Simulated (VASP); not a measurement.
Input of a VASP 6.6.1 run:

INCAR

```
ALGO = Normal ; EDIFF = 1E-6
ENCUT = 600 ; GGA = PE
GGA_COMPAT = F ; ISIF = 2
ISMEAR = 0 ; LASPH = T
LCHARG = F ; LREAL = F
LWAVE = F ; NBANDS = 26
NELM = 120 ; PREC = Accurate
SIGMA = 0.01
```

Contents of KPOINTS:

```
k-points
0
Gamma
  6 6 4
```

POSCAR

```
GaN
1.0
    3.2183706412      0.0000000000      0.0000000000
   -1.6091853206      2.7871907341      0.0000000000
    0.0000000000      0.0000000000      5.2431682646
Ga N
2 2
Direct
    0.6666666667      0.3333333333      0.4991345707
    0.3333333333      0.6666666667      0.9991345707
    0.6666666667      0.3333333333      0.8758654293
    0.3333333333      0.6666666667      0.3758654293
```

Potentials or basis: VASP PAW PBE potentials, release 64 (Ga_d, N).

The run is started by

```console
$ cat potpaw_PBE.64/Ga_d/POTCAR potpaw_PBE.64/N/POTCAR > POTCAR
$ mpirun -np 1 vasp_std > vasp.out
```

Estimate the band gap on the k mesh.

1.71 eV.

Estimate the pressure.

0.0 GPa.

Cost: the PBE single point behind this (4 atoms in its input) took 44 s on one MPI rank of Intel Xeon 8481C. The host was shared with other jobs, which can slow a run.
